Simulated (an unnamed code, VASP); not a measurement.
**YbSi2W2 in VASP and in the unnamed code**

File INCAR:

```
ALGO = All
EDIFF = 1E-6
ENCUT = 690
GGA = PE
GGA_COMPAT = F
ISEARCH = 1
ISIF = 2
ISMEAR = -1
KPAR = 4
LASPH = T
LCHARG = F
LMAXMIX = 6
LREAL = F
LWAVE = F
NBANDS = 38
NELM = 300
PREC = Accurate
SIGMA = 0.1
```

Contents of KPOINTS:

```
k-points
0
Gamma
  6 6 6
```

Contents of POSCAR:

```
YbSi2W2
1.0
    0.0000000000      4.1128720000      0.0000000000
    4.1128720000      0.0000000000      0.0000000000
    2.0564360000      2.0564360000     -5.0955260000
Si Yb W
2 1 2
Direct
    0.3750000000      0.3750000000      0.2500000000
    0.6250000000      0.6250000000      0.7500000000
    0.0000000000      0.0000000000      0.0000000000
    0.7500000000      0.2500000000      0.5000000000
    0.2500000000      0.7500000000      0.5000000000
```

Input for the unnamed code:

```yaml
crystal:
  lattice:
    - [0.0, 4.112872, 0.0]
    - [4.112872, 0.0, 0.0]
    - [2.056436, 2.056436, -5.095526]
  atoms:
    - { symbol: Si, position: [0.375, 0.375, 0.25] }
    - { symbol: Si, position: [0.625, 0.625, 0.75] }
    - { symbol: Yb, position: [0.0, 0.0, 0.0] }
    - { symbol: W, position: [0.75, 0.25, 0.5] }
    - { symbol: W, position: [0.25, 0.75, 0.5] }
kpoints:
  mp_grid: { grid: [6, 6, 6], shift: [0, 0, 0] }
  band_path:
    path:
      - [0.0, 0.0, 0.0]
      - [0.5, 0.5, 0.5]
      - [0.5, 0.5, 0.25]
      - [0.0, 0.5, 0.0]
      - [0.0, 0.0, 0.0]
      - [0.0, 0.0, -0.5]
      - [0.0, 0.41856289, -0.29071856]
      - [0.0, 0.58143711, 0.29071856]
      - [0.0, 0.0, 0.0]
      - [0.5, 0.5, 0.5]
      - [0.41856289, 0.58143711, 0.5]
    npoints: 6
magnetization:
  spin_polarized: false
scf:
  occupations: { method: fermi_dirac }
  lower_state_search: "off"
  max_iter: 200
hamiltonian:
  pseudopotentials: { kind: paw }
  xc: pbe
basis:
  ecutwfc: 420
  fft_grid_basis: typed
output:
  forces: true
  stress: true
  eigenvalues: true
  bader: true
  populations: true
  elf: true
  write_potential: true
  volumetric_format: npy
  dos:
    e_range: [-12, 8]
    de: 0.05
    projected: { site_lists: { Si: [Si], W: [W], Yb: [Yb] } }
checkpoint:
  read: saved_state
```

Alike in both runs: task single point; functional PBE; k mesh 6 × 6 × 6; no spin polarisation.

|  | VASP | unnamed code |
| --- | --- | --- |
| version | VASP 6.6.1 | unnamed code |
| potentials or method | VASP PAW PBE potentials, release 64 (Si, Yb, W_sv) | PAW plane waves |
| plane-wave cutoff (eV) | 690 | 420 |
| occupations | fermi-dirac, width 0.1 eV | fermi-dirac |
| valence electrons in the cell | 60 | 60 |

|  | VASP | unnamed code | unnamed code less VASP |
| --- | --- | --- | --- |
| pressure (GPa) | 12.6 | 12.5 | -0.07 |
| traceless stress, the component that is largest in VASP (GPa) | 6.41 | 6.49 | +0.075 |
| rms of the force components (eV/Å) | 1.121 | 1.111 | -0.0095 |

Atom by atom the forces differ by 0.010 eV/Å (rms over components).

Neither program's run includes spin-orbit coupling.
